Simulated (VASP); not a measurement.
Write the native input for VASP 6.6.1 that does the following.

| Quantity | Value |
| --- | --- |
| Task | single point |
| Functional | PBE |
| Potentials or basis | VASP PAW PBE potentials, release 64 (Ni, Al) |
| Cutoff | 600 eV |
| k mesh | 14 × 14 × 14 |
| Occupations | gaussian, width 0.1 eV |
| Spin | no spin polarisation |
| Dipole correction | no |
| Further INCAR settings | ALGO = Normal; EDIFF = 1e-06; NBANDS = 14 |

The structure of AlNi lies in POSCAR:

```
AlNi
1.0
    2.8927692232      0.0000000000      0.0000000000
    0.0000000000      2.8927692232      0.0000000000
    0.0000000000      0.0000000000      2.8927692232
Ni Al
1 1
Direct
    0.0000000000      0.0000000000      0.0000000000
    0.5000000000      0.5000000000      0.5000000000
```

The input as run:

INCAR

```
SYSTEM = AlNi
  ALGO = Normal
  EDIFF = 1E-6
  ENCUT = 600
  GGA = PE
  GGA_COMPAT = .FALSE.
  ISIF = 2
  ISMEAR = 0
  LASPH = .TRUE.
  LCHARG = .FALSE.
  LREAL = .FALSE.
  LWAVE = .FALSE.
  NBANDS = 14
  NELM = 120
  PREC = Accurate
  SIGMA = 0.1
```

KPOINTS

```
k-points
0
G
  14 14 14
  0 0 0
```

Potentials or basis: VASP PAW PBE potentials, release 64 (Ni, Al).

Command:

```bash
$ cat potpaw_PBE.64/Ni/POTCAR potpaw_PBE.64/Al/POTCAR > POTCAR
$ mpirun -np 1 vasp_std > vasp.out
```

Results of the run:

```
Pressure               : 0.0 GPa
Band gap on the k mesh : zero (an odd number of electrons rules out a gap without spin polarisation)
```

Run time: 35 s on 1 thread of Intel(R) Xeon(R) Processor (Emerald Rapids) (shared host), peak memory 0.18 GiB.
